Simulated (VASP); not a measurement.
A run of VASP 6.6.1:

File INCAR:

```
PREC     = Accurate       # precision mode
ENCUT    = 500            # plane-wave cutoff, eV
EDIFF    = 1E-6           # SCF threshold, eV
ISMEAR   = 0              # smearing method
SIGMA    = 0.1            # smearing width, eV
LREAL    = F              # projectors in reciprocal space
LASPH    = T              # aspherical terms in the spheres
NELM     = 120            # most SCF steps
ALGO     = Normal         # electronic algorithm
ISIF     = 2              # what is computed and relaxed
LWAVE    = F              # write WAVECAR
LCHARG   = F              # write CHGCAR
GGA      = PE             # functional
NBANDS   = 14             # bands
GGA_COMPAT= F
```

Contents of KPOINTS:

```
regular mesh
0
Gamma
  6 6 6
```

POSCAR

```
NaCl
1.0
    0.0000000000      3.0168016852      3.0168016852
    3.0168016852      0.0000000000      3.0168016852
    3.0168016852      3.0168016852      0.0000000000
Na Cl
1 1
Direct
    0.0000000000      0.0000000000      0.0000000000
    0.5000000000      0.5000000000      0.5000000000
```

Potentials or basis: VASP PAW PBE potentials, release 64 (Na_pv, Cl).

Run with:

```bash
$ cat potpaw_PBE.64/Na_pv/POTCAR potpaw_PBE.64/Cl/POTCAR > POTCAR
$ mpirun -np 1 vasp_std > vasp.out
```

Hardware: 1 thread of Intel(R) Xeon(R) Platinum 8488C (Sapphire Rapids) (shared host).

Task: How long does it take, and how much memory?

Result: Wall time 8.8 s on 1 thread of Intel(R) Xeon(R) Platinum 8488C (Sapphire Rapids), with other jobs on the host, peak memory 0.17 GiB. Counts: scf iterations 12, k points 16.
